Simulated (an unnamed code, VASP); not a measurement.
**Two plane-wave programs on InGaN**

INCAR

```
SYSTEM = InGaN
ALGO = Normal
EDIFF = 1E-7
EDIFFG = -0.01
ENCUT = 600
GGA = PE
IBRION = 2
ISIF = 3
ISMEAR = 0
LASPH = .True.
LCHARG = .False.
LREAL = .False.
LWAVE = .False.
NELM = 80
NSW = 100
PREC = Accurate
SIGMA = 0.1
```

Contents of KPOINTS:

```
k-points
0
Gamma
  12 12 8
  0 0 0
```

POSCAR

```
InGaN
1.0
    3.7149680104      0.0000000000      0.0000000000
   -1.8574840052      3.2172566713      0.0000000000
    0.0000000000      0.0000000000      6.1805907522
In Ga N
1 1 1
Direct
    0.0000000000      0.0000000000      0.0836414509
    0.0000000000      0.0000000000      0.6751212762
    0.0000000000      0.0000000000      0.3974913728
```

Input for the unnamed code:

```yaml
crystal:
  lattice:
    - [3.7149680104, 0.0, 0.0]
    - [-1.8574840052, 3.2172566713, 0.0]
    - [0.0, 0.0, 6.1805907522]
  atoms:
    - { symbol: In, position: [0.0, 0.0, 0.0836414509] }
    - { symbol: Ga, position: [0.0, 0.0, 0.6751212762] }
    - { symbol: "N", position: [0.0, 0.0, 0.3974913728] }
basis:
  ecutwfc: 420
kpoints:
  mp_grid: { grid: [12, 12, 8] }
hamiltonian:
  xc: pbe
scf:
  occupations: { method: gaussian, width: 0.1 }
output:
  forces: true
  stress: true
  eigenvalues: true
relax:
  adjacent_minimum: "off"
  f_tol: 0.01
  max_steps: 80
  cell: { stress_tol: 0.05 }
```

Alike in both runs: task relaxation of cell and atoms; functional PBE; k mesh 12 × 12 × 8; occupations gaussian, width 0.1 eV; no spin polarisation.

```csv
,VASP,unnamed code
version,VASP 6.6.1,unnamed code
potentials or method,"VASP PAW PBE potentials, release 64 (In_d, Ga_d, N)","scalar-relativistic, plane waves, PAW"
plane-wave cutoff (eV),600,420
valence electrons in the cell,31,31
```

|  | VASP | unnamed code | unnamed code less VASP |
| --- | --- | --- | --- |
| gap on the k mesh at the Fermi level, each at its own relaxed structure (eV) | none | none | - |
| relaxed volume (Å³/atom) | 24.96 | 25.01 | +0.054 |
| relaxed length of the cell vector where the two differ most in proportion (Å) | 6.199 | 6.204 | +0.0045 |

A gap of «none» marks a metal or a gap that the smearing closes.

Run times:

|  | unnamed code | VASP |
| --- | --- | --- |
| wall time | 152 s | not given |
| run on | 1 thread | 1 core |
| processor | Intel Xeon at 2.5 GHz (Skylake/Cascade Lake) | Intel Xeon Platinum 8375C (Ice Lake) |
| launch command | `dft run input.yaml --threads 1 --pin off --max-ram 2560MiB --backend cpu --events-out ev --progress --plain --runs-dir out` | `mpirun -np 1 vasp_std > vasp.out` |

Each time is that of a single run on a shared host, so it is rough. The unnamed code's time covers its whole relaxation, of 5 steps. The unnamed code was a development build.
